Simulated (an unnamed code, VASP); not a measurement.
Br in VASP and in the unnamed code

Contents of POSCAR:

```
Br
1.0
   -1.2867684050      1.7199972000      3.5779911600
    1.2867684050     -1.7199972000      3.5779911600
    1.2867684050      1.7199972000     -3.5779911600
Br
1
Direct
    0.0000000000      0.0000000000      0.0000000000
```

Contents of INCAR.step1:

```
SYSTEM = Br
PREC = Accurate
ENCUT = 520
ISMEAR = 0
SIGMA = 0.1
LREAL = .FALSE.
LASPH = .TRUE.
NELM = 100
NBANDS = 10
GGA = PE
ALGO = Normal
EDIFF = 1E-4
LWAVE = .TRUE.
LCHARG = .FALSE.
```

INCAR.step2

```
SYSTEM = Br
PREC = Accurate
ENCUT = 520
EDIFF = 1E-6
ISMEAR = 0
SIGMA = 0.1
LREAL = .FALSE.
LASPH = .TRUE.
NELM = 100
ALGO = Normal
ISIF = 2
LWAVE = .FALSE.
LCHARG = .TRUE.
METAGGA = R2SCAN
LMIXTAU = .TRUE.
LELF = .TRUE.
LVHAR = .TRUE.
NBANDS = 10
ISTART = 1
```

KPOINTS

```
regular mesh
0
G
  8 8 8
  0 0 0
```

Input for the unnamed code:

```yaml
crystal:
  lattice:
    - [-1.286768405, 1.7199972, 3.57799116]
    - [1.286768405, -1.7199972, 3.57799116]
    - [1.286768405, 1.7199972, -3.57799116]
  atoms:
    - { symbol: Br, position: [0.0, 0.0, 0.0] }
basis:
  ecutwfc: 500
kpoints:
  mp_grid: { grid: [8, 8, 8] }
hamiltonian:
  xc: r2scan
scf:
  occupations: { method: gaussian, width: 0.1 }
output:
  forces: true
  stress: true
  eigenvalues: true
```

Alike in both runs: task single point; functional r2SCAN; k mesh 8 × 8 × 8; occupations gaussian, width 0.1 eV; no spin polarisation.

|  | VASP | unnamed code |
| --- | --- | --- |
| version | VASP 6.6.1 | unnamed code |
| potentials or method | VASP PAW PBE potentials, release 64 (Br) | scalar-relativistic, plane waves, PAW |
| plane-wave cutoff (eV) | 520 | 500 |
| valence electrons in the cell | 7 | 7 |

The unnamed code gave:

* gap on the k mesh at the Fermi level (eV): none
* pressure (GPa): -0.1
* traceless stress, the component that is largest in VASP (GPa): -0.09

**Question.** Estimate VASP's values.

**Answer.** gap on the k mesh at the Fermi level (eV): none; pressure (GPa): -0.1; traceless stress, the component that is largest in VASP (GPa): -0.13.

VASP's potentials were made for PBE, not for r2SCAN. A gap of «none» marks a metal or a gap that the smearing closes.

The k mesh is coarse, so the values compare programs but aren't converged.

Time and hardware:

- unnamed code: 5.8 s of wall time on 1 thread (processor not recorded), started by `dft run input.yaml --threads 1 --pin off --max-ram 1228MiB --backend cpu --events-out ev --progress --plain --runs-dir out`.

Each run was timed once on a host shared with other jobs, which can slow it. A run may also have computed things that aren't shown. The unnamed code was a development build. These times show the scale of the cost.
